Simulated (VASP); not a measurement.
# Mg2B3 (Pm-3m) in VASP: further runs

Mg2B3 is run at these levels: PBE; tasks: single point, relaxation of cell and atoms.

All numbers are computed with VASP 6.6.1; they aren't measurements. Logs are shortened: lines on timing, memory, paths and dates and some standing lists are left out, and cuts for length are marked.

### Step 1. The cell of the first run

Symmetry: Pm-3m, No. 221, cubic system. Conventional cell: a = 4.292 Å, b = 4.292 Å, c = 4.292 Å, α = 90.00°, β = 90.00°, γ = 90.00°. Mg (site symmetry m-3m) has 6 B at 2.15 Å within 2.8 Å. Within 4.0 Å of Mg (site symmetry m-3m) lie 12 B at 3.03 Å and 8 Mg at 3.72 Å. Within 2.8 Å of B (site symmetry 4/mmm) lie 2 Mg at 2.15 Å.

### Step 2. Single point, PBE

The input, INCAR:

```
PREC = Accurate
ENCUT = 600
EDIFF = 1E-6
ISMEAR = 0
SIGMA = 0.1
LREAL = F
LASPH = T
NELM = 120
ALGO = Normal
ISIF = 2
LWAVE = F
LCHARG = F
GGA = PE
NBANDS = 14
GGA_COMPAT = F
```

The input, KPOINTS:

```
regular mesh
0
Gamma
  10 10 10
```

The input, POSCAR:

```
Mg2B3
1.0
    4.2916878291      0.0000000000      0.0000000000
    0.0000000000      4.2916878291      0.0000000000
    0.0000000000      0.0000000000      4.2916878291
Mg B
2 3
Direct
    0.5000000000      0.5000000000      0.5000000000
    0.0000000000      0.0000000000      0.0000000000
    0.0000000000      0.5000000000      0.5000000000
    0.5000000000      0.0000000000      0.5000000000
    0.5000000000      0.5000000000      0.0000000000
```

Potentials or basis: VASP PAW PBE potentials, release 64 (Mg, B).

On the command line:

```bash
> cat potpaw_PBE.64/Mg/POTCAR potpaw_PBE.64/B/POTCAR > POTCAR
> mpirun -np 1 vasp_std > vasp.out
```

OUTCAR:

```text
PREC = Accurate
   ENCUT = 600
   EDIFF = 1E-6
   ISMEAR = 0
   LREAL = F
   LASPH = T
   NELM = 120
   ISIF = 2
   GGA = PE

 ion  position               nearest neighbor table
   1  0.500  0.500  0.500-   3 2.15   4 2.15   5 2.15   5 2.15   4 2.15   3 2.15
   2  0.000  0.000  0.000-
   3  0.000  0.500  0.500-   1 2.15   1 2.15
   4  0.500  0.000  0.500-   1 2.15   1 2.15
   5  0.500  0.500  0.000-   1 2.15   1 2.15

  LATTYP: Found a simple cubic cell.
 ALAT       =     4.2916878291

  Lattice vectors:

 A1 = (   4.2916878291,   0.0000000000,   0.0000000000)
 A2 = (   0.0000000000,   4.2916878291,   0.0000000000)
 A3 = (   0.0000000000,   0.0000000000,   4.2916878291)

Analysis of symmetry for initial positions (statically):
=====================================================================
 Subroutine PRICEL returns:
 Original cell was already a primitive cell.

 Routine SETGRP: Setting up the symmetry group for a
 simple cubic supercell.

 Subroutine GETGRP returns: Found 48 space group operations
 (whereof 48 operations were pure point group operations)
 out of a pool of 48 trial point group operations.

The static configuration has the point symmetry O_h .

Analysis of symmetry for dynamics (positions and initial velocities):
=====================================================================
 Subroutine PRICEL returns:
 Original cell was already a primitive cell.

 Routine SETGRP: Setting up the symmetry group for a
 simple cubic supercell.

 Subroutine GETGRP returns: Found 48 space group operations
 (whereof 48 operations were pure point group operations)
 out of a pool of 48 trial point group operations.

The dynamic configuration has the point symmetry O_h .

 Subroutine INISYM returns: Found 48 space group operations
 (whereof 48 operations are pure point group operations),
 and found     1 'primitive' translations

----------------------------------------------------------------------------------------

                                     Primitive cell

  volume of cell :      79.0468

  direct lattice vectors                    reciprocal lattice vectors
     4.291687829  0.000000000  0.000000000     0.233008560  0.000000000  0.000000000
     0.000000000  4.291687829  0.000000000     0.000000000  0.233008560  0.000000000
     0.000000000  0.000000000  4.291687829     0.000000000  0.000000000  0.233008560

  length of vectors
     4.291687829  4.291687829  4.291687829     0.233008560  0.233008560  0.233008560

  position of ions in fractional coordinates (direct lattice)
     0.500000000  0.500000000  0.500000000
     0.000000000  0.000000000  0.000000000
     0.000000000  0.500000000  0.500000000
     0.500000000  0.000000000  0.500000000
     0.500000000  0.500000000  0.000000000

  ion indices of the primitive-cell ions
   primitive index   ion index
                 1           1
                 2           2
                 3           3
                 4           4
                 5           5

----------------------------------------------------------------------------------------

 KPOINTS: regular mesh

Automatic generation of k-mesh.
 Grid dimensions read from file:
 generate k-points for:   10   10   10

 Generating k-lattice:

  Cartesian coordinates                     Fractional coordinates (reciprocal lattice)
     0.023300856  0.000000000  0.000000000     0.100000000  0.000000000  0.000000000
     0.000000000  0.023300856  0.000000000     0.000000000  0.100000000  0.000000000
     0.000000000  0.000000000  0.023300856     0.000000000  0.000000000  0.100000000

  Length of vectors
     0.023300856  0.023300856  0.023300856

  Shift w.r.t. Gamma in fractional coordinates (k-lattice)
     0.000000000  0.000000000  0.000000000

 Subroutine IBZKPT returns following result:
 ===========================================

 Found     56 irreducible k-points:

 Following reciprocal coordinates:
            Coordinates               Weight
  0.000000  0.000000  0.000000      1.000000
  0.100000  0.000000  0.000000      6.000000
  0.200000  0.000000  0.000000      6.000000
  0.300000  0.000000  0.000000      6.000000
  0.400000  0.000000  0.000000      6.000000
  0.500000  0.000000  0.000000      3.000000
[... 16 lines left out ...]
  0.200000  0.100000  0.100000     24.000000
  0.300000  0.100000  0.100000     24.000000
 [... further k-points ...]
   k-points           NKPTS =     56   k-points in BZ     NKDIM =     56   number of bands    NBANDS=     14
   number of dos      NEDOS =    301   number of ions     NIONS =      5
   total plane-waves  NPLWV =  46656
   dimension x,y,z NGX =    36 NGY =   36 NGZ =   36
   dimension x,y,z NGXF=    72 NGYF=   72 NGZF=   72
   ions per type =               2   3
   NGX,Y,Z   is equivalent  to a cutoff of  13.95, 13.95, 13.95 a.u.
   NGXF,Y,Z  is equivalent  to a cutoff of  27.89, 27.89, 27.89 a.u.
 SYSTEM =  unknown system
   PREC   = accura    normal or accurate (medium, high low for compatibility)
   ISTART =      0    job   : 0-new  1-cont  2-samecut
   ICHARG =      2    charge: 1-file 2-atom 10-const
   ISPIN  =      1    spin polarized calculation?
   LNONCOLLINEAR =      F non collinear calculations
   LSORBIT =      F    spin-orbit coupling
   LASPH  =      T    aspherical Exc in radial PAW
   ENCUT  =  600.0 eV  44.10 Ry    6.64 a.u.   8.57  8.57  8.57*2*pi/ulx,y,z
   NELM   =    120;   NELMIN=  2; NELMDL= -5     # of ELM steps
   EDIFF  = 0.1E-05   stopping-criterion for ELM
   LREAL  =      F    real-space projection
[... 7 lines left out ...]
   TEBEG  =    0.0;   TEEND  =   0.0 temperature during run
   PSTRESS=    0.0 pullay stress
   NELECT =      13.0000    total number of electrons
   NUPDOWN=      -1.0000    fix difference up-down
   EMIN   =  10.00;   EMAX   =-10.00  energy-range for DOS
   EFERMI =   0.00;   METHOD = LEGACY
   ISMEAR =     0;   SIGMA  =   0.10  broadening in eV -4-tet -1-fermi 0-gaus
   EFERMI_NEDOS =   21; number of points for ismear=-14 and -15
   IALGO  =     38    algorithm
   IMIX   =      4    mixing-type and parameters
     AMIX     =   0.40;   BMIX     =  1.00
     AMIX_MAG =   1.60;   BMIX_MAG =  1.00
  volume/ion in A,a.u.               =      15.81       106.69
  Fermi-wavevector in a.u.,A,eV,Ry     =   0.896935  1.694962 10.945793  0.804493
  Thomas-Fermi vector in A             =   2.019456
   LORBIT       =      0    0 simple, 1 ext, 2 COOP (PROOUT), +10 PAW based schemes
   GGA     = PE    functional components
   LHFCALC =     F    Hartree Fock is set to
   AEXX    =    0.0000 exact exchange contribution
   IVDW    =     0    specifies the selected vdW correction
   LEPSILON=     F    determine dielectric tensor
   LRPA    =     F    only Hartree local field effects (RPA)
 non-spin polarized calculation
 Gauss-broadening in eV      SIGMA  =   0.10
  energy-cutoff  :      600.00
  volume of cell :       79.05
 maximum number of plane-waves:      2666
 NGX is ok and might be reduce to    36

 number of electron      13.0000001 magnetization

 Free energy of the ion-electron system (eV)
  ---------------------------------------------------
  ext. energy  EPLUGINS =         0.00000000
  ---------------------------------------------------
  free energy    TOTEN  =       -13.51056877 eV

  energy without entropy =      -13.50213324  energy(sigma->0) =      -13.50635100

 E-fermi :   2.2990     XC(G=0):  -9.2100

 val. band max:        2.2917724187   @ k =   0.3000   0.2000   0.1000
 cond. band min:       2.3221361368   @ k =   0.5000   0.4000   0.1000
 fundamental gap:      0.0303637182
 Fermi energy:         2.2990068652

 k-point     1 :       0.0000    0.0000    0.0000
  band No.  band energies     occupation
      1      -7.0532      2.00000
      2      -1.4340      2.00000
      3      -1.4340      2.00000
      4      -0.1576      2.00000
      5      -0.1576      2.00000
      6      -0.1576      2.00000
      7       3.8725      0.00000
      8       4.6882      0.00000
      9       4.6882      0.00000
     10       4.6882      0.00000
     11       5.3949      0.00000
     12       5.3949      0.00000
     13       5.3949      0.00000
     14      10.1111      0.00000

 k-point     2 :       0.1000    0.0000    0.0000
  band No.  band energies     occupation
      1      -6.9866      2.00000
      2      -1.9278      2.00000
      3      -1.4051      2.00000
      4      -0.0990      2.00000
      5      -0.0990      2.00000
      6       0.2501      2.00000
      7       4.0389      0.00000
      8       4.5111      0.00000
      9       4.5378      0.00000
     10       4.5378      0.00000
     11       5.2926      0.00000
     12       5.3057      0.00000
     13       5.3057      0.00000
     14      10.1190      0.00000

 k-point     3 :       0.2000    0.0000    0.0000
  band No.  band energies     occupation
      1      -6.7894      2.00000
      2      -2.7739      2.00000
      3      -1.3259      2.00000
      4       0.0721      2.00000
      5       0.0721      2.00000
      6       0.8740      2.00000
      7       4.0383      0.00000
      8       4.0383      0.00000
      9       4.0954      0.00000
     10       4.2453      0.00000
     11       5.2516      0.00000
     12       5.2516      0.00000
     13       5.2892      0.00000
     14      10.0051      0.00000

 k-point     4 :       0.3000    0.0000    0.0000
  band No.  band energies     occupation
      1      -6.4726      2.00000
      2      -3.6208      2.00000
      3      -1.2198      2.00000
      4       0.3360      2.00000
      5       0.3360      2.00000
      6       1.4643      2.00000
      7       3.3769      0.00000
      8       3.3769      0.00000
      9       3.6434      0.00000
     10       3.8989      0.00000
     11       5.2915      0.00000
     12       5.2915      0.00000
     13       5.9626      0.00000
     14       9.5650      0.00000

 k-point     5 :       0.4000    0.0000    0.0000
  band No.  band energies     occupation
      1      -6.0775      2.00000
      2      -4.3518      2.00000
      3      -1.1257      2.00000
      4       0.6318      2.00000
      5       0.6318      2.00000
      6       2.0376      1.99978
      7       2.7958      0.00000
      8       2.7958      0.00000
      9       3.3076      0.00000
     10       3.3222      0.00000
     11       5.3477      0.00000
[... 276 lines left out ...]
 k-point    22 :       0.1000    0.1000    0.1000
  band No.  band energies     occupation
      1      -6.8536      2.00000
      2      -1.9971      2.00000
      3      -1.9971      2.00000
      4      -0.4536      2.00000
      5       0.6624      2.00000
      6       0.6624      2.00000
      7       3.9536      0.00000
      8       3.9536      0.00000
      9       4.0597      0.00000
     10       4.8452      0.00000
     11       5.0725      0.00000
     12       5.3784      0.00000
     13       5.3784      0.00000
     14      10.1702      0.00000

 k-point    23 :       0.2000    0.1000    0.1000
  band No.  band energies     occupation
      1      -6.6568      2.00000
      2      -2.7183      2.00000
      3      -1.8876      2.00000
      4      -0.4340      2.00000
      5       0.7897      2.00000
      6       1.3615      2.00000
      7       3.2396      0.00000
      8       3.4045      0.00000
      9       4.1291      0.00000
     10       4.8109      0.00000
     11       5.1584      0.00000
     12       5.3563      0.00000
     13       5.5508      0.00000
     14       9.7064      0.00000

 k-point    24 :       0.3000    0.1000    0.1000
  band No.  band energies     occupation
      1      -6.3408      2.00000
      2      -3.5261      2.00000
      3      -1.7354      2.00000
      4      -0.1865      2.00000
      5       0.9848      2.00000
      6       1.8599      2.00000
      7       2.5562      0.00028
      8       2.8207      0.00000
      9       4.2115      0.00000
     10       4.5405      0.00000
     11       4.8376      0.00000
     12       5.3733      0.00000
     13       6.2602      0.00000
     14       9.1713      0.00000

 [... further k-points ...]

------------------------ aborting loop because EDIFF is reached ----------------------------------------

  FORCE on cell =-STRESS in cart. coord.  units (eV):
  Direction    XX          YY          ZZ          XY          YZ          ZX
  --------------------------------------------------------------------------------------
  -------------------------------------------------------------------------------------
  Total        0.0438112      0.0438112      0.0438112      0.0000000      0.0000000     -0.0000000
  in kB        0.8879967      0.8879967      0.8879967      0.0000000      0.0000000     -0.0000000
  external PRESSURE =       0.8879967 kB  Pullay stress =       0.0000000 kB

 VOLUME and BASIS-vectors are now :
 -----------------------------------------------------------------------------
  energy-cutoff  :      600.00
  volume of cell :       79.05
      direct lattice vectors                 reciprocal lattice vectors
     4.291687829  0.000000000  0.000000000     0.233008560  0.000000000  0.000000000
     0.000000000  4.291687829  0.000000000     0.000000000  0.233008560  0.000000000
     0.000000000  0.000000000  4.291687829     0.000000000  0.000000000  0.233008560

 POSITION                                       TOTAL-FORCE (eV/Angst)
 -----------------------------------------------------------------------------------
      2.14584      2.14584      2.14584         0.000000      0.000000      0.000000
      0.00000      0.00000      0.00000         0.000000      0.000000      0.000000
      0.00000      2.14584      2.14584         0.000000      0.000000      0.000000
      2.14584      0.00000      2.14584         0.000000      0.000000      0.000000
      2.14584      2.14584      0.00000         0.000000      0.000000      0.000000
 -----------------------------------------------------------------------------------
    total drift:                                0.000000      0.000000      0.000000

  FREE ENERGIE OF THE ION-ELECTRON SYSTEM (eV)
  ---------------------------------------------------
  free  energy   TOTEN  =       -13.5105687669 eV

  energy  without entropy=      -13.5021332357  energy(sigma->0) =      -13.50635100
```

Run time: 64 s. Hardware: 1 thread of Intel Xeon 8259CL, shared host; peak memory 0.25 GiB.

Results:

```
Free energy            : -13.5106 eV
Pressure               : 0.1 GPa
Band gap on the k mesh : zero (an odd number of electrons rules out a gap without spin polarisation)
```

Levels at points of the mesh, in eV from the Fermi level:
| k point | band 3 | band 4 | band 5 | band 6 | band 7 | band 8 | band 9 | band 10 |
| --- | --- | --- | --- | --- | --- | --- | --- | --- |
| (0.00, 0.00, 0.00) | -3.73 | -2.46 | -2.46 | -2.46 | 1.57 | 2.39 | 2.39 | 2.39 |
| (0.50, 0.00, 0.00) | -3.39 | -1.51 | -1.51 | 0.19 | 0.24 | 0.24 | 0.56 | 0.88 |
| (0.50, 0.50, 0.00) | -6.21 | -3.56 | -0.72 | -0.40 | 0.69 | 0.69 | 1.07 | 1.07 |
| (0.50, 0.50, 0.50) | -5.52 | -4.46 | -2.72 | -2.72 | -2.72 | 0.46 | 2.75 | 2.75 |

Caveat: an odd number of electrons without spin polarisation forces a metal; a magnetic or distorted state may lie lower.

### Step 3. Relaxation of cell and atoms, PBE

This run uses another cell than the first one, of 15.85 Å³/atom.

The input, INCAR:

```
PREC = Accurate
ENCUT = 600
EDIFF = 1E-7
ISMEAR = 0
SIGMA = 0.1
LREAL = False
LASPH = True
NELM = 120
ALGO = Normal
ISIF = 3
LWAVE = False
LCHARG = False
GGA = PE
IBRION = 2
NSW = 100
EDIFFG = -0.01
GGA_COMPAT = False
NELMIN = 4
```

KPOINTS is that of step 2.

POSCAR: that of step 2 with these lines changed.

```diff
@@ -2,5 +2,5 @@
 1.0
-    4.2916878291      0.0000000000      0.0000000000
-    0.0000000000      4.2916878291      0.0000000000
-    0.0000000000      0.0000000000      4.2916878291
+    4.2952927650      0.0000000000      0.0000000000
+    0.0000000000      4.2952927650      0.0000000000
+    0.0000000000      0.0000000000      4.2952927650
 Mg B
```

Potentials or basis: VASP PAW PBE potentials, release 64 (Mg, B).

On the command line:

```bash
> cat potpaw_PBE.64/Mg/POTCAR potpaw_PBE.64/B/POTCAR > POTCAR
> mpirun -np 1 vasp_std > vasp.out
```

Wall time 59 s (1 thread of Intel Xeon 8259CL, shared host); peak memory 0.24 GiB.

It converged, with:

| Item | Value |
| --- | --- |
| Free energy | -13.5106 eV |
| Pressure after relaxing | 0.0 GPa |
| Band gap on the k mesh | zero (an odd number of electrons rules out a gap without spin polarisation) |

Final structure:
```
Mg B
1.0
     4.29529    0.00000    0.00000
     0.00000    4.29529    0.00000
     0.00000    0.00000    4.29529
Mg B
2 3
Direct
  0.50000 0.50000 0.50000
  0.00000 0.00000 0.00000
  0.00000 0.50000 0.50000
  0.50000 0.00000 0.50000
  0.50000 0.50000 0.00000
```

Levels at points of the mesh, in eV from the Fermi level:
| k point | band 3 | band 4 | band 5 | band 6 | band 7 | band 8 | band 9 | band 10 |
| --- | --- | --- | --- | --- | --- | --- | --- | --- |
| (0.00, 0.00, 0.00) | -3.74 | -2.45 | -2.45 | -2.45 | 1.56 | 2.39 | 2.39 | 2.39 |
| (0.50, 0.00, 0.00) | -3.39 | -1.51 | -1.51 | 0.18 | 0.24 | 0.24 | 0.55 | 0.89 |
| (0.50, 0.50, 0.00) | -6.21 | -3.55 | -0.73 | -0.40 | 0.69 | 0.69 | 1.07 | 1.07 |
| (0.50, 0.50, 0.50) | -5.52 | -4.45 | -2.71 | -2.71 | -2.71 | 0.46 | 2.74 | 2.74 |

Caveat: the relaxation stopped at its first step, so nothing moved; an odd number of electrons without spin polarisation forces a metal; a magnetic or distorted state may lie lower.

The gap in the log of VASP goes by the Fermi energy; the results here count the filled bands.